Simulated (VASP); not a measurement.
Write the native input for VASP 6.6.1 that does the following.

```yaml
Task: single point
Functional: PBE
Dispersion: D3(BJ)
Potentials_or_basis: VASP PAW PBE potentials, release 64 (Al, As)
Cutoff: 400 eV
k_mesh: 9 × 9 × 1
Occupations: gaussian, width 0.05 eV
Spin: no spin polarisation
Dipole_correction: yes
Further_INCAR_settings: ALGO = Normal; EDIFF = 1e-06; NBANDS = 16; NELMDL = -8
```

The structure of AlAs lies in POSCAR:

```
AlAs
1.0
    4.0381638309      0.0000000000      0.0000000000
   -2.0190819154      3.4971524622      0.0000000000
    0.0000000000      0.0000000000     18.4172773539
Al As
2 2
Direct
    0.3333333333      0.6666666667      0.2692384212
    0.2222222222      0.7777777778      0.4863518739
    0.6666666667      0.3333333333      0.2443357894
    0.5555555556      0.4444444444      0.4614492421
```

This cell differs from its parent crystal: layers slid over each other.

The input as run:

INCAR

```
ALGO     = Normal         # electronic algorithm
DIPOL    = 0.5 0.5 0.365
EDIFF    = 1E-6           # SCF threshold, eV
ENCUT    = 400            # plane-wave cutoff, eV
GGA      = PE             # functional
GGA_COMPAT= False        
IDIPOL   = 3            
ISIF     = 2              # what is computed and relaxed
ISMEAR   = 0              # smearing method
IVDW     = 12             # dispersion correction
LASPH    = True           # aspherical terms in the spheres
LCHARG   = True           # write CHGCAR
LDIPOL   = True         
LELF     = True           # ELF
LREAL    = False          # projectors in reciprocal space
LVACPOTAV= True         
LVHAR    = True         
LWAVE    = False          # write WAVECAR
NBANDS   = 16             # bands
NELM     = 120            # most SCF steps
NELMDL   = -8           
PREC     = Accurate       # precision mode
SIGMA    = 0.05           # smearing width, eV
```

KPOINTS

```
k-points
0
Gamma
  9 9 1
```

Potentials or basis: VASP PAW PBE potentials, release 64 (Al, As).

Launch:

```console
$ cat potpaw_PBE.64/Al/POTCAR potpaw_PBE.64/As/POTCAR > POTCAR
$ mpirun -np 1 vasp_std > vasp.out
```

Results of the run:

* Largest force: 0.237 eV/Å
* Band gap on the k mesh: 0.79 eV (least direct gap 0.86 eV)
* Dispersion energy per atom: -0.185 eV

Caveat: the cell differs from its parent crystal (layers slid over each other); semilocal functionals underestimate gaps, and a narrow one can read as zero.

Run time: 2.2 min on 1 thread of Intel Xeon 8481C (shared host), peak memory 0.32 GiB.
